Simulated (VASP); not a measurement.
# Cu3C in VASP: notebook

Runs on Cu3C. Level: PBE. Tasks: relaxation of cell and atoms, single point.

All numbers are computed with VASP 6.6.1; they aren't measurements. Logs are shortened: lines on timing, memory, paths and dates and some standing lists are left out, and cuts for length are marked.

## 1. The cell of the first run

Symmetry: Pm-3m, No. 221, cubic system. Conventional cell: a = 3.838 Å, b = 3.838 Å, c = 3.838 Å, α = 90.00°, β = 90.00°, γ = 90.00°. Within 2.5 Å of Cu (site symmetry 4/mmm) lie 2 C at 1.92 Å. C (site symmetry m-3m) has 6 Cu at 1.92 Å within 2.5 Å.

The cell was generated, and may not be a known phase.

## 2. Relaxation of cell and atoms, PBE

Input file INCAR:

```
SYSTEM = Cu3C
  PREC = Accurate
  ENCUT = 600
  EDIFF = 1E-6
  ISMEAR = 0
  SIGMA = 0.1
  LREAL = .False.
  LASPH = .True.
  NELM = 100
  ALGO = Normal
  ISIF = 3
  LWAVE = .False.
  LCHARG = .False.
  GGA = PE
  IBRION = 2
  NSW = 100
  EDIFFG = -0.01
```

Input file KPOINTS:

```
regular mesh
0
Gamma
  10 10 10
  0 0 0
```

Input file POSCAR:

```
Cu3C
1.0
    3.8376246302      0.0000000000      0.0000000000
    0.0000000000      3.8376246302      0.0000000000
    0.0000000000      0.0000000000      3.8376246302
Cu C
3 1
Direct
    0.5000000000      0.0000000000      0.0000000000
    0.0000000000      0.5000000000      0.0000000000
    0.0000000000      0.0000000000      0.5000000000
    0.0000000000      0.0000000000      0.0000000000
```

Potentials or basis: VASP PAW PBE potentials, release 64 (Cu, C).

Run with:

```bash
$ cat potpaw_PBE.64/Cu/POTCAR potpaw_PBE.64/C/POTCAR > POTCAR
$ mpirun -np 1 vasp_std > vasp.out
```

OUTCAR:

```text
SYSTEM = Cu3C
   PREC = Accurate
   ENCUT = 600
   EDIFF = 1E-6
   ISMEAR = 0
   LREAL = .False.
   LASPH = .True.
   NELM = 100
   ISIF = 3
   GGA = PE
   IBRION = 2
   NSW = 100
   EDIFFG = -0.01

 ion  position               nearest neighbor table
   1  0.500  0.000  0.000-   4 1.92   4 1.92   2 2.71   3 2.71   2 2.71   2 2.71   3 2.71   3 2.71
                             3 2.71   2 2.71
   2  0.000  0.500  0.000-   4 1.92   4 1.92   1 2.71   3 2.71   1 2.71   3 2.71   3 2.71   3 2.71
                             1 2.71   1 2.71
   3  0.000  0.000  0.500-   4 1.92   4 1.92   1 2.71   1 2.71   2 2.71   2 2.71   2 2.71   2 2.71
                             1 2.71   1 2.71
   4  0.000  0.000  0.000-   1 1.92   2 1.92   3 1.92   3 1.92   2 1.92   1 1.92

  LATTYP: Found a simple cubic cell.
 ALAT       =     3.8376246302

  Lattice vectors:

 A1 = (   3.8376246302,   0.0000000000,   0.0000000000)
 A2 = (   0.0000000000,   3.8376246302,   0.0000000000)
 A3 = (   0.0000000000,   0.0000000000,   3.8376246302)

Analysis of symmetry for initial positions (statically):
=====================================================================
 Subroutine PRICEL returns:
 Original cell was already a primitive cell.

 Routine SETGRP: Setting up the symmetry group for a
 simple cubic supercell.

 Subroutine GETGRP returns: Found 48 space group operations
 (whereof 48 operations were pure point group operations)
 out of a pool of 48 trial point group operations.

The static configuration has the point symmetry O_h .

Analysis of symmetry for dynamics (positions and initial velocities):
=====================================================================
 Subroutine PRICEL returns:
 Original cell was already a primitive cell.

 Routine SETGRP: Setting up the symmetry group for a
 simple cubic supercell.

 Subroutine GETGRP returns: Found 48 space group operations
 (whereof 48 operations were pure point group operations)
 out of a pool of 48 trial point group operations.

The dynamic configuration has the point symmetry O_h .

 Subroutine INISYM returns: Found 48 space group operations
 (whereof 48 operations are pure point group operations),
[... 159 lines left out ...]
  in kB        4.2761631      4.2761631      4.2761631      0.0000000     -0.0000000      0.0000000
  external PRESSURE =       4.2761631 kB  Pullay stress =       0.0000000 kB

 VOLUME and BASIS-vectors are now :
 -----------------------------------------------------------------------------
  energy-cutoff  :      600.00
  volume of cell :       56.52
      direct lattice vectors                 reciprocal lattice vectors
     3.837624630  0.000000000  0.000000000     0.260577856  0.000000000  0.000000000
     0.000000000  3.837624630  0.000000000     0.000000000  0.260577856  0.000000000
     0.000000000  0.000000000  3.837624630     0.000000000  0.000000000  0.260577856

 POSITION                                       TOTAL-FORCE (eV/Angst)
 -----------------------------------------------------------------------------------
      1.91881      0.00000      0.00000         0.000000      0.000000      0.000000
      0.00000      1.91881      0.00000         0.000000      0.000000      0.000000
      0.00000      0.00000      1.91881         0.000000      0.000000      0.000000
      0.00000      0.00000      0.00000         0.000000      0.000000      0.000000
 -----------------------------------------------------------------------------------
    total drift:                                0.000000      0.000000     -0.000000

  FREE ENERGIE OF THE ION-ELECTRON SYSTEM (eV)
  ---------------------------------------------------
  free  energy   TOTEN  =       -18.1757973459 eV

  energy  without entropy=      -18.1680903217  energy(sigma->0) =      -18.17194383

--------------------------------------- Ionic step        2  -------------------------------------------

 number of electron      36.9999978 magnetization

 Free energy of the ion-electron system (eV)
  ---------------------------------------------------
  ext. energy  EPLUGINS =         0.00000000
  ---------------------------------------------------
  free energy    TOTEN  =       -18.17618348 eV

  energy without entropy =      -18.16837512  energy(sigma->0) =      -18.17227930

 E-fermi :   4.2889     XC(G=0): -10.6766

 val. band max:        4.2714675156   @ k =   0.5000   0.2000   0.0000
 cond. band min:       4.2899350628   @ k =   0.5000   0.5000   0.4000
 fundamental gap:      0.0184675472
 Fermi energy:         4.2889138381

 k-point     1 :       0.0000    0.0000    0.0000
  band No.  band energies     occupation
      1      -8.5351      2.00000
      2      -0.3697      2.00000
      3       0.5607      2.00000
      4       0.5607      2.00000
      5       0.5607      2.00000
      6       1.0686      2.00000
[... 589 lines left out ...]
     21       9.2405      0.00000
     22       9.9084      0.00000

 [... further k-points ...]

------------------------ aborting loop because EDIFF is reached ----------------------------------------

  FORCE on cell =-STRESS in cart. coord.  units (eV):
  Direction    XX          YY          ZZ          XY          YZ          ZX
  --------------------------------------------------------------------------------------
  -------------------------------------------------------------------------------------
  Total       -0.0290594     -0.0290594     -0.0290594     -0.0000000     -0.0000000      0.0000000
  in kB       -0.8192976     -0.8192976     -0.8192976     -0.0000000     -0.0000000      0.0000000
  external PRESSURE =      -0.8192976 kB  Pullay stress =       0.0000000 kB

 VOLUME and BASIS-vectors are now :
 -----------------------------------------------------------------------------
  energy-cutoff  :      600.00
  volume of cell :       56.83
      direct lattice vectors                 reciprocal lattice vectors
     3.844606389 -0.000000000  0.000000000     0.260104650 -0.000000000 -0.000000000
     0.000000000  3.844606389  0.000000000     0.000000000  0.260104650  0.000000000
     0.000000000 -0.000000000  3.844606389    -0.000000000 -0.000000000  0.260104650

 POSITION                                       TOTAL-FORCE (eV/Angst)
 -----------------------------------------------------------------------------------
      1.92230     -0.00000      0.00000        -0.000000      0.000000      0.000000
      0.00000      1.92230      0.00000         0.000000      0.000000      0.000000
      0.00000     -0.00000      1.92230        -0.000000     -0.000000      0.000000
      0.00000      0.00000      0.00000        -0.000000      0.000000      0.000000
 -----------------------------------------------------------------------------------
    total drift:                                0.000000      0.000000     -0.000000

  FREE ENERGIE OF THE ION-ELECTRON SYSTEM (eV)
  ---------------------------------------------------
  free  energy   TOTEN  =       -18.1761834812 eV

  energy  without entropy=      -18.1683751208  energy(sigma->0) =      -18.17227930

 reached required accuracy - stopping structural energy minimisation
```

OSZICAR:

```text
N       E                     dE             d eps       ncg     rms          rms(c)
DAV:   1     0.284690885061E+03    0.28469E+03   -0.18876E+04  2464   0.289E+03
DAV:   2     0.658909230328E+01   -0.27810E+03   -0.27209E+03  2464   0.427E+02
DAV:   3    -0.231241321562E+02   -0.29713E+02   -0.28687E+02  3460   0.178E+02
DAV:   4    -0.244873582761E+02   -0.13632E+01   -0.13402E+01  3786   0.389E+01
[... 16 lines left out ...]
DAV:   4    -0.181762807110E+02    0.47144E-03   -0.14985E-03  3600   0.415E-01    0.721E-02
DAV:   5    -0.181762652735E+02    0.15438E-04   -0.74960E-04  4416   0.454E-01    0.457E-02
DAV:   6    -0.181761811812E+02    0.84092E-04   -0.27928E-04  4076   0.209E-01    0.676E-03
DAV:   7    -0.181761831416E+02   -0.19604E-05   -0.26271E-05  3226   0.365E-02    0.243E-03
DAV:   8    -0.181761834812E+02   -0.33956E-06   -0.59374E-07  1534   0.968E-03
   2 F= -.18176183E+02 E0= -.18172279E+02  d E =-.386135E-03
```

Run time: 59 s. Hardware: 1 thread of AMD EPYC 9R45 (Zen 5), shared host; peak memory 0.2 GiB.

What came out:

```
Free energy                           : -18.1762 eV
Relaxed volume                        : 14.21 Å³/atom
Relaxed cell                          : a = 3.845 Å, b = 3.845 Å, c = 3.845 Å, α = 90.00°, β = 90.00°, γ = 90.00°
Space group after relaxing (to 0.1 Å) : Pm-3m (No. 221)
Energy gained by relaxing             : 0.1 meV/atom
Ionic steps                           : 2
Pressure after relaxing               : -0.1 GPa
Band gap on the k mesh                : zero (an odd number of electrons rules out a gap without spin polarisation)
```

Step by step:
| step | energy change (eV) | largest force (eV/Å) | pressure (GPa) | volume (Å³) |
| --- | --- | --- | --- | --- |
| 1 | 0.0000 | 0.0000 | 0.43 | 56.52 |
| 2 | -0.0004 | 0.0000 | -0.08 | 56.83 |

Final structure:
```
Cu C
1.0
     3.84461    0.00000    0.00000
     0.00000    3.84461    0.00000
     0.00000    0.00000    3.84461
Cu C
3 1
Direct
  0.50000 0.00000 0.00000
  0.00000 0.50000 0.00000
  0.00000 0.00000 0.50000
  0.00000 0.00000 0.00000
```

Levels at points of the mesh, in eV from the Fermi level:
| k point | band 17 | band 18 | band 19 | band 20 | band 21 | band 22 |
| --- | --- | --- | --- | --- | --- | --- |
| (0.00, 0.00, 0.00) | -1.82 | -1.82 | -1.68 | 3.06 | 5.42 | 5.42 |
| (0.50, 0.00, 0.00) | -1.82 | -0.40 | -0.40 | 3.59 | 4.98 | 6.83 |
| (0.50, 0.50, 0.00) | -0.86 | -0.86 | 0.59 | 0.66 | 5.23 | 6.59 |
| (0.50, 0.50, 0.50) | 0.49 | 0.49 | 0.49 | 1.25 | 1.25 | 1.25 |

## 3. Single point, PBE

Input file INCAR:

```
PREC = Accurate ; ENCUT = 520
EDIFF = 1E-6 ; ISMEAR = 0
SIGMA = 0.2 ; LREAL = F
LASPH = T ; NELM = 80
ALGO = Normal ; ISIF = 2
LWAVE = F ; LCHARG = T
GGA = PE ; LELF = T
LVHAR = T ; NBANDS = 47
```

Input file KPOINTS:

```
regular mesh
0
Gamma
  6 6 4
```

Input file POSCAR:

```
Cu3C
1.0
   -0.0002642328      3.8383584258     -0.0004642938
    0.0015355133     -0.0004889911      3.8392313445
    7.6788214417     -0.0005549039      0.0029720582
Cu C
6 2
Direct
    0.0004224895     -0.0002963486      0.2500062574
   -0.0003657738      0.0002764534      0.7500071369
    0.4998923592      0.0001807559      0.0002989927
    0.5000570871     -0.0000935250      0.4997205272
   -0.0001318604      0.5001701291     -0.0001118488
    0.0001784962      0.4998085726      0.5000803737
   -0.0001295233      0.0001834774     -0.0000147235
    0.0000767256     -0.0002295148      0.5000132844
```

Potentials or basis: VASP PAW PBE potentials, release 64 (Cu, C).

Run with:

```bash
$ cat potpaw_PBE.64/Cu/POTCAR potpaw_PBE.64/C/POTCAR > POTCAR
$ mpirun -np 1 vasp_std > vasp.out
```

Run time: 4.7 min. Hardware: 1 thread of AMD EPYC 9R45 (Zen 5), shared host; peak memory 0.38 GiB.

Results (log left out):

```yaml
Free_energy: -36.3702 eV
Pressure: 0.4 GPa
Band_gap_on_the_k_mesh: zero (bands 37 and 38 overlap by 1.54 eV)
```

Forces in eV/Å, atoms in the order of the input:
```
Cu  -0.001 -0.002  0.001
Cu  -0.001  0.001 -0.001
Cu  -0.002  0.000  0.000
Cu   0.001  0.002 -0.001
Cu   0.000  0.000  0.000
Cu   0.001 -0.001  0.000
C    0.003  0.001  0.000
C   -0.001 -0.001  0.002
```

Levels at points of the mesh, in eV from the Fermi level:
| k point | band 35 | band 36 | band 37 | band 38 | band 39 | band 40 |
| --- | --- | --- | --- | --- | --- | --- |
| (0.00, 0.00, 0.00) | -1.80 | -1.67 | -0.39 | -0.39 | 3.10 | 3.63 |
| (0.50, 0.00, 0.00) | -0.83 | -0.39 | -0.39 | 0.61 | 0.68 | 3.63 |
| (0.00, 0.50, 0.00) | -0.83 | -0.39 | -0.39 | 0.61 | 0.68 | 3.64 |
| (0.50, 0.50, 0.00) | 0.52 | 0.52 | 0.52 | 0.61 | 0.68 | 1.26 |
| (0.00, 0.00, 0.50) | -1.03 | -1.03 | -1.02 | -1.02 | 3.55 | 3.56 |
| (0.50, 0.00, 0.50) | -0.67 | -0.66 | 0.16 | 0.16 | 2.91 | 2.92 |
| (0.00, 0.50, 0.50) | -0.67 | -0.67 | 0.16 | 0.16 | 2.92 | 2.92 |
| (0.50, 0.50, 0.50) | -0.60 | -0.60 | 0.51 | 0.51 | 0.88 | 0.88 |
